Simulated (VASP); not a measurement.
# InP in VASP: further runs

InP is run at these levels: PBE; tasks: single point.

Everything below comes from runs of VASP 6.6.1. Logs are shortened: lines on timing, memory, paths and dates and some standing lists are left out, and cuts for length are marked.

## (1) The cell of the first run

Symmetry: F-43m, No. 216, cubic system. The conventional cell has a = 5.701 Å, b = 5.701 Å, c = 5.701 Å, α = 90.00°, β = 90.00°, γ = 90.00°. In (site symmetry -43m) has 4 P at 2.47 Å within 3.3 Å. P (site symmetry -43m) has 4 In at 2.47 Å within 3.3 Å.

## (2) Single point, PBE

File INCAR:

```
ALGO = Normal
EDIFF = 1E-6
ENCUT = 500
GGA = PE
GGA_COMPAT = F
ISIF = 2
ISMEAR = 0
LASPH = T
LCHARG = F
LREAL = F
LWAVE = F
NBANDS = 16
NELM = 120
PREC = Accurate
SIGMA = 0.01
```

File KPOINTS:

```
k-points
0
Gamma
  4 4 4
```

File POSCAR:

```
InP
1.0
    0.0000000000      2.8505955800      2.8505955800
    2.8505955800      0.0000000000      2.8505955800
    2.8505955800      2.8505955800      0.0000000000
In P
1 1
Direct
    0.0000000000      0.0000000000      0.0000000000
    0.2500000000      0.2500000000      0.2500000000
```

Potentials or basis: VASP PAW PBE potentials, release 64 (In_d, P).

Started as:

```console
cat potpaw_PBE.64/In_d/POTCAR potpaw_PBE.64/P/POTCAR > POTCAR
mpirun -np 1 vasp_std > vasp.out
```

OUTCAR:

```text
EDIFF = 1E-6
   ENCUT = 500
   GGA = PE
   ISIF = 2
   ISMEAR = 0
   LASPH = T
   LREAL = F
   NELM = 120
   PREC = Accurate

 ion  position               nearest neighbor table
   1  0.000  0.000  0.000-   2 2.47   2 2.47   2 2.47   2 2.47
   2  0.250  0.250  0.250-   1 2.47   1 2.47   1 2.47   1 2.47

  LATTYP: Found a face centered cubic cell.
 ALAT       =     5.7011911600

  Lattice vectors:

 A1 = (   0.0000000000,   2.8505955800,   2.8505955800)
 A2 = (   2.8505955800,   0.0000000000,   2.8505955800)
 A3 = (   2.8505955800,   2.8505955800,   0.0000000000)

Analysis of symmetry for initial positions (statically):
=====================================================================
 Subroutine PRICEL returns:
 Original cell was already a primitive cell.

 Routine SETGRP: Setting up the symmetry group for a
 face centered cubic supercell.

 Subroutine GETGRP returns: Found 24 space group operations
 (whereof 24 operations were pure point group operations)
 out of a pool of 48 trial point group operations.

The static configuration has the point symmetry T_d .

Analysis of symmetry for dynamics (positions and initial velocities):
=====================================================================
 Subroutine PRICEL returns:
 Original cell was already a primitive cell.

 Routine SETGRP: Setting up the symmetry group for a
 face centered cubic supercell.

 Subroutine GETGRP returns: Found 24 space group operations
 (whereof 24 operations were pure point group operations)
 out of a pool of 48 trial point group operations.

The dynamic configuration has the point symmetry T_d .

 Subroutine INISYM returns: Found 24 space group operations
 (whereof 24 operations are pure point group operations),
 and found     1 'primitive' translations

----------------------------------------------------------------------------------------

                                     Primitive cell

  volume of cell :      46.3273

  direct lattice vectors                    reciprocal lattice vectors
     0.000000000  2.850595580  2.850595580    -0.175401942  0.175401942  0.175401942
     2.850595580  0.000000000  2.850595580     0.175401942 -0.175401942  0.175401942
     2.850595580  2.850595580  0.000000000     0.175401942  0.175401942 -0.175401942

  length of vectors
     4.031350930  4.031350930  4.031350930     0.303805075  0.303805075  0.303805075

  position of ions in fractional coordinates (direct lattice)
     0.000000000  0.000000000  0.000000000
     0.250000000  0.250000000  0.250000000

  ion indices of the primitive-cell ions
   primitive index   ion index
                 1           1
                 2           2

----------------------------------------------------------------------------------------

 KPOINTS: k-points

Automatic generation of k-mesh.
 Grid dimensions read from file:
 generate k-points for:    4    4    4

 Generating k-lattice:

  Cartesian coordinates                     Fractional coordinates (reciprocal lattice)
    -0.043850485  0.043850485  0.043850485     0.250000000  0.000000000  0.000000000
     0.043850485 -0.043850485  0.043850485     0.000000000  0.250000000  0.000000000
     0.043850485  0.043850485 -0.043850485     0.000000000  0.000000000  0.250000000

  Length of vectors
     0.075951269  0.075951269  0.075951269

  Shift w.r.t. Gamma in fractional coordinates (k-lattice)
     0.000000000  0.000000000  0.000000000

 Subroutine IBZKPT returns following result:
 ===========================================

 Found      8 irreducible k-points:

 Following reciprocal coordinates:
            Coordinates               Weight
  0.000000  0.000000  0.000000      1.000000
  0.250000  0.000000  0.000000      8.000000
  0.500000  0.000000  0.000000      4.000000
  0.250000  0.250000  0.000000      6.000000
  0.500000  0.250000  0.000000     24.000000
 -0.250000  0.250000  0.000000     12.000000
  0.500000  0.500000  0.000000      3.000000
 -0.250000  0.500000  0.250000      6.000000
   k-points           NKPTS =      8   k-points in BZ     NKDIM =      8   number of bands    NBANDS=     16
   number of dos      NEDOS =    301   number of ions     NIONS =      2
   total plane-waves  NPLWV =  27000
   dimension x,y,z NGX =    30 NGY =   30 NGZ =   30
   dimension x,y,z NGXF=    60 NGYF=   60 NGZF=   60
   ions per type =               1   1
   NGX,Y,Z   is equivalent  to a cutoff of  12.37, 12.37, 12.37 a.u.
   NGXF,Y,Z  is equivalent  to a cutoff of  24.74, 24.74, 24.74 a.u.
 SYSTEM =  unknown system
   PREC   = accura    normal or accurate (medium, high low for compatibility)
   ISTART =      0    job   : 0-new  1-cont  2-samecut
   ICHARG =      2    charge: 1-file 2-atom 10-const
   ISPIN  =      1    spin polarized calculation?
   LNONCOLLINEAR =      F non collinear calculations
   LSORBIT =      F    spin-orbit coupling
   LASPH  =      T    aspherical Exc in radial PAW
   ENCUT  =  500.0 eV  36.75 Ry    6.06 a.u.   7.35  7.35  7.35*2*pi/ulx,y,z
   NELM   =    120;   NELMIN=  2; NELMDL= -5     # of ELM steps
   EDIFF  = 0.1E-05   stopping-criterion for ELM
   LREAL  =      F    real-space projection
   EDIFFG = 0.1E-04   stopping-criterion for IOM
   NSW    =      0    number of steps for IOM
   IBRION =     -1    ionic relax: 0-MD 1-quasi-New 2-CG
   NFREE  =      0    steps in history (QN), initial steepest desc. (CG)
   ISIF   =      2    stress and relaxation
   ISYM   =      2    0-nonsym 1-usesym 2-fastsym
   POTIM  = 0.5000    time-step for ionic-motion
   TEBEG  =    0.0;   TEEND  =   0.0 temperature during run
   PSTRESS=    0.0 pullay stress
   NELECT =      18.0000    total number of electrons
   NUPDOWN=      -1.0000    fix difference up-down
   EMIN   =  10.00;   EMAX   =-10.00  energy-range for DOS
   EFERMI =   0.00;   METHOD = LEGACY
   ISMEAR =     0;   SIGMA  =   0.01  broadening in eV -4-tet -1-fermi 0-gaus
   EFERMI_NEDOS =   21; number of points for ismear=-14 and -15
   IALGO  =     38    algorithm
   IMIX   =      4    mixing-type and parameters
     AMIX     =   0.40;   BMIX     =  1.00
     AMIX_MAG =   1.60;   BMIX_MAG =  1.00
  volume/ion in A,a.u.               =      23.16       156.32
  Fermi-wavevector in a.u.,A,eV,Ry     =   1.194593  2.257454 19.416236  1.427053
  Thomas-Fermi vector in A             =   2.330580
   LORBIT       =      0    0 simple, 1 ext, 2 COOP (PROOUT), +10 PAW based schemes
   GGA     = PE    functional components
   LHFCALC =     F    Hartree Fock is set to
   AEXX    =    0.0000 exact exchange contribution
   IVDW    =     0    specifies the selected vdW correction
   LEPSILON=     F    determine dielectric tensor
   LRPA    =     F    only Hartree local field effects (RPA)
 non-spin polarized calculation
 Gauss-broadening in eV      SIGMA  =   0.01
  energy-cutoff  :      500.00
  volume of cell :       46.33
 maximum number of plane-waves:      1243
 NGX is ok and might be reduce to    30
   NGX = 15   NGY = 15   NGZ = 15

 number of electron      17.9999992 magnetization

 Free energy of the ion-electron system (eV)
  ---------------------------------------------------
  ext. energy  EPLUGINS =         0.00000000
  ---------------------------------------------------
  free energy    TOTEN  =        -8.09673105 eV

  energy without entropy =       -8.09673105  energy(sigma->0) =       -8.09673105

 E-fermi :   6.2334     XC(G=0):  -9.6364

 val. band max:        6.1891799275   @ k =   0.0000   0.0000   0.0000
 cond. band min:       7.3376400952   @ k =   0.0000   0.0000   0.0000
 fundamental gap:      1.1484601677
 Fermi energy:         6.2333552288

 k-point     1 :       0.0000    0.0000    0.0000
  band No.  band energies     occupation
      1      -8.2397      2.00000
      2      -8.2397      2.00000
      3      -8.2397      2.00000
      4      -8.0436      2.00000
      5      -8.0436      2.00000
      6      -5.9389      2.00000
      7       6.1892      2.00000
      8       6.1892      2.00000
      9       6.1892      2.00000
     10       7.3376      0.00000
     11      10.2326      0.00000
     12      10.2326      0.00000
     13      10.2326      0.00000
     14      15.1519      0.00000
     15      15.7399      0.00000
     16      15.7399      0.00000

 k-point     2 :       0.2500    0.0000    0.0000
  band No.  band energies     occupation
      1      -8.3262      2.00000
      2      -8.2091      2.00000
      3      -8.2091      2.00000
      4      -8.0402      2.00000
      5      -8.0402      2.00000
      6      -5.1636      2.00000
      7       2.5577      2.00000
      8       5.5488      2.00000
      9       5.5488      2.00000
     10       8.1975      0.00000
     11      10.9932      0.00000
     12      10.9932      0.00000
     13      11.7337      0.00000
     14      14.8189      0.00000
     15      14.8189      0.00000
     16      15.4795      0.00000

 k-point     3 :       0.5000    0.0000    0.0000
  band No.  band energies     occupation
      1      -8.4011      2.00000
      2      -8.1892      2.00000
      3      -8.1892      2.00000
      4      -8.0252      2.00000
      5      -8.0252      2.00000
      6      -3.9170      2.00000
      7      -0.0335      2.00000
      8       5.0822      2.00000
      9       5.0822      2.00000
     10       7.8672      0.00000
     11      10.9641      0.00000
     12      10.9641      0.00000
     13      13.4117      0.00000
     14      16.0716      0.00000
     15      16.9999      0.00000
     16      16.9999      0.00000

 k-point     4 :       0.2500    0.2500    0.0000
  band No.  band energies     occupation
      1      -8.3759      2.00000
      2      -8.1724      2.00000
      3      -8.1724      2.00000
      4      -8.0766      2.00000
      5      -8.0202      2.00000
      6      -4.9154      2.00000
      7       2.7859      2.00000
      8       4.5776      2.00000
      9       4.5776      2.00000
     10       8.5545      0.00000
     11       9.5170      0.00000
     12      12.7539      0.00000
     13      12.7539      0.00000
     14      13.2748      0.00000
     15      16.2441      0.00000
     16      18.8893      0.00000

 k-point     5 :       0.5000    0.2500    0.0000
  band No.  band energies     occupation
      1      -8.4272      2.00000
      2      -8.1591      2.00000
      3      -8.1416      2.00000
      4      -8.0720      2.00000
      5      -8.0153      2.00000
      6      -3.6344      2.00000
      7       0.5054      2.00000
      8       3.1426      2.00000
      9       4.2109      2.00000
     10       8.7111      0.00000
     11      10.7350      0.00000
     12      12.5362      0.00000
     13      12.9818      0.00000
     14      16.0850      0.00000
     15      17.1270      0.00000
     16      18.5573      0.00000

 k-point     6 :      -0.2500    0.2500    0.0000
  band No.  band energies     occupation
      1      -8.3916      2.00000
      2      -8.1802      2.00000
      3      -8.1689      2.00000
      4      -8.0458      2.00000
      5      -8.0376      2.00000
      6      -4.0982      2.00000
      7       1.1483      2.00000
      8       2.9983      2.00000
      9       5.0183      2.00000
     10       9.3464      0.00000
     11      11.3430      0.00000
     12      11.8991      0.00000
     13      11.9704      0.00000
     14      14.3190      0.00000
     15      16.9792      0.00000
     16      18.3262      0.00000

 k-point     7 :       0.5000    0.5000    0.0000
  band No.  band energies     occupation
      1      -8.4798      2.00000
      2      -8.1162      2.00000
      3      -8.1011      2.00000
      4      -8.1011      2.00000
      5      -7.9967      2.00000
      6      -3.1631      2.00000
      7       0.0331      2.00000
      8       3.5597      2.00000
      9       3.5597      2.00000
     10       7.7695      0.00000
     11       8.4078      0.00000
     12      15.9452      0.00000
     13      16.3189      0.00000
     14      16.3189      0.00000
     15      16.9643      0.00000
     16      18.2643      0.00000

 k-point     8 :      -0.2500    0.5000    0.2500
  band No.  band energies     occupation
      1      -8.4381      2.00000
      2      -8.1604      2.00000
      3      -8.1152      2.00000
      4      -8.0712      2.00000
      5      -8.0242      2.00000
      6      -3.0484      2.00000
      7       0.2036      2.00000
      8       2.8580      2.00000
      9       2.8647      2.00000
     10      10.4583      0.00000
     11      10.8821      0.00000
     12      11.9225      0.00000
     13      12.3708      0.00000
     14      17.0257      0.00000
     15      17.7886      0.00000
     16      18.6135      0.00000

------------------------ aborting loop because EDIFF is reached ----------------------------------------

  FORCE on cell =-STRESS in cart. coord.  units (eV):
  Direction    XX          YY          ZZ          XY          YZ          ZX
  --------------------------------------------------------------------------------------
  -------------------------------------------------------------------------------------
  Total        3.1730546      3.1730546      3.1730546     -0.0000000      0.0000000      0.0000000
  in kB      109.7365531    109.7365531    109.7365531     -0.0000000      0.0000000      0.0000000
  external PRESSURE =     109.7365531 kB  Pullay stress =       0.0000000 kB

 VOLUME and BASIS-vectors are now :
 -----------------------------------------------------------------------------
  energy-cutoff  :      500.00
  volume of cell :       46.33
      direct lattice vectors                 reciprocal lattice vectors
     0.000000000  2.850595580  2.850595580    -0.175401942  0.175401942  0.175401942
     2.850595580  0.000000000  2.850595580     0.175401942 -0.175401942  0.175401942
     2.850595580  2.850595580  0.000000000     0.175401942  0.175401942 -0.175401942

 POSITION                                       TOTAL-FORCE (eV/Angst)
 -----------------------------------------------------------------------------------
      0.00000      0.00000      0.00000        -0.000000      0.000000     -0.000000
      1.42530      1.42530      1.42530         0.000000     -0.000000      0.000000
 -----------------------------------------------------------------------------------
    total drift:                               -0.000000     -0.000000     -0.000000

  FREE ENERGIE OF THE ION-ELECTRON SYSTEM (eV)
  ---------------------------------------------------
  free  energy   TOTEN  =        -8.0967310535 eV

  energy  without entropy=       -8.0967310535  energy(sigma->0) =       -8.09673105
```

It took 21 s on 1 thread of AMD EPYC 7R13, shared host; peak memory 0.13 GiB.

What came out:

- Free energy: -8.0967 eV
- Pressure: 11.0 GPa
- Band gap on the k mesh: 1.15 eV, direct

Caveat: the k points lie up to 0.48 Å⁻¹ apart; spin-orbit coupling is left out, which moves the levels of the heavy elements. As with any semilocal functional, this PBE gap is likely too small.

## (3) Single point, PBE

File INCAR:

```
SYSTEM = InP
PREC     = Accurate       ! precision mode
ENCUT    = 500            ! plane-wave cutoff, eV
EDIFF    = 1E-6           ! SCF threshold, eV
ISMEAR   = 0              ! smearing method
SIGMA    = 0.01           ! smearing width, eV
LREAL    = .False.        ! projectors in reciprocal space
LASPH    = .True.         ! aspherical terms in the spheres
NELM     = 120            ! most SCF steps
ALGO     = Normal         ! electronic algorithm
ISIF     = 2              ! what is computed and relaxed
LWAVE    = .False.        ! write WAVECAR
LCHARG   = .False.        ! write CHGCAR
GGA      = PE             ! functional
NBANDS   = 16             ! bands
GGA_COMPAT= .False.
```

File KPOINTS:

```
regular mesh
0
Gamma
  4 4 4
  0 0 0
```

POSCAR is that of step 2.

Potentials or basis: VASP PAW PBE potentials, release 64 (In_d, P).

Started as:

```console
cat potpaw_PBE.64/In_d/POTCAR potpaw_PBE.64/P/POTCAR > POTCAR
mpirun -np 1 vasp_std > vasp.out
```

It took 19 s on 1 thread of AMD EPYC 7R13, shared host; peak memory 0.13 GiB.

Results (log left out):

| Property | Result |
| --- | --- |
| Free energy | -8.0967 eV |
| Pressure | 11.0 GPa |
| Band gap on the k mesh | 1.15 eV, direct |

Levels at points of the mesh, in eV from the valence-band top:
| k point | band 5 | band 6 | band 7 | band 8 | band 9 | band 10 | band 11 | band 12 | band 13 | band 14 |
| --- | --- | --- | --- | --- | --- | --- | --- | --- | --- | --- |
| (0.00, 0.00, 0.00) | -14.23 | -12.13 | 0.00 | 0.00 | 0.00 | 1.15 | 4.04 | 4.04 | 4.04 | 8.96 |
| (0.50, 0.00, 0.00) | -14.21 | -10.11 | -6.22 | -1.11 | -1.11 | 1.68 | 4.77 | 4.77 | 7.22 | 9.88 |
| (0.50, 0.50, 0.00) | -14.19 | -9.35 | -6.16 | -2.63 | -2.63 | 1.58 | 2.22 | 9.76 | 10.13 | 10.13 |

Caveat: the k points lie up to 0.48 Å⁻¹ apart; spin-orbit coupling is left out, which moves the levels of the heavy elements. A k mesh can miss the band edges.

(Part 1 of 2 ends here.)
